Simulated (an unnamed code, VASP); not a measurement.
Si in VASP and in the unnamed code

INCAR

```
SYSTEM = Si
ALGO = Normal
EDIFF = 1E-6
ENCUT = 500
GGA = CA
GGA_COMPAT = .FALSE.
ISIF = 2
ISMEAR = 0
LASPH = .TRUE.
LCHARG = .TRUE.
LELF = .TRUE.
LREAL = .FALSE.
LVHAR = .TRUE.
LWAVE = .FALSE.
NBANDS = 26
NELM = 120
PREC = Accurate
SIGMA = 0.03
```

KPOINTS

```
k-points
0
G
  10 6 6
  0 0 0
```

Contents of POSCAR:

```
Si
1.0
    0.0000000000      0.0000000000     -3.8167298959
    0.0000000000     -6.6025437166      0.0000000000
   -6.6025437166      0.0000000000      0.0000000000
Si
8
Direct
    0.5000000000      0.3211566701      0.3211566701
    0.0000000000      0.8211566701      0.8211566701
    1.0000000000      0.1788433299      0.1788433299
    0.5000000000      0.6788433299      0.6788433299
    0.0000000000      0.8211566701      0.1788433299
    0.5000000000      0.3211566701      0.6788433299
    0.0000000000      0.1788433299      0.8211566701
    0.5000000000      0.6788433299      0.3211566701
```

Input for the unnamed code:

```yaml
crystal:
  lattice:
    - [0.0, 0.0, -3.8167298959]
    - [0.0, -6.6025437166, 0.0]
    - [-6.6025437166, 0.0, 0.0]
  atoms:
    - { symbol: Si, position: [0.5, 0.3211566701, 0.3211566701] }
    - { symbol: Si, position: [0.0, 0.8211566701, 0.8211566701] }
    - { symbol: Si, position: [1.0, 0.1788433299, 0.1788433299] }
    - { symbol: Si, position: [0.5, 0.6788433299, 0.6788433299] }
    - { symbol: Si, position: [0.0, 0.8211566701, 0.1788433299] }
    - { symbol: Si, position: [0.5, 0.3211566701, 0.6788433299] }
    - { symbol: Si, position: [0.0, 0.1788433299, 0.8211566701] }
    - { symbol: Si, position: [0.5, 0.6788433299, 0.3211566701] }
basis:
  ecutwfc: 420
kpoints:
  mp_grid: { grid: [10, 6, 6] }
hamiltonian:
  xc: lda
scf:
  occupations: { method: gaussian, width: 0.03 }
output:
  forces: true
  stress: true
  eigenvalues: true
  write_density: true
  write_potential: true
  elf: true
  volumetric_format: npy
```

Alike in both runs: task single point; functional LDA; k mesh 10 × 6 × 6; occupations gaussian, width 0.03 eV; no spin polarisation.

|  | VASP | unnamed code |
| --- | --- | --- |
| version | VASP 6.6.1 | unnamed code |
| potentials or method | VASP PAW LDA potentials, release 64 (Si) | scalar-relativistic, plane waves, PAW |
| plane-wave cutoff (eV) | 500 | 420 |
| valence electrons in the cell | 32 | 32 |

VASP gave:

| Quantity | Value |
| --- | --- |
| gap on the k mesh at the Fermi level (eV) | 0.09 |
| least direct gap on the mesh (eV) | 0.26 |
| pressure (GPa) | 0.1 |
| traceless stress, the component that is largest in VASP (GPa) | -0.06 |

Q: Which values does the unnamed code return?

A: gap on the k mesh at the Fermi level (eV): 0.10; least direct gap on the mesh (eV): 0.26; pressure (GPa): 0.0; traceless stress, the component that is largest in VASP (GPa): -0.05.

LDA's correlation is that of Perdew and Zunger in VASP and of Perdew and Wang (1992) in the unnamed code.

Time and hardware:

|  | VASP | unnamed code |
| --- | --- | --- |
| wall time | not given | 34 s |
| run on | 1 core | 1 thread |
| processor | virtual AMD Turin | Intel Xeon at 2.5 GHz (Skylake/Cascade Lake) |
| launch command | `mpirun -np 1 vasp_std > vasp.out` | `dft run input.yaml --threads 1 --pin off --max-ram 2560MiB --backend cpu --events-out ev --progress --plain --runs-dir out` |

Each time is that of a single run on a host shared with other jobs, which can slow it. A time includes anything else that the run computed. The unnamed code was a development build. These times show the scale of the cost.
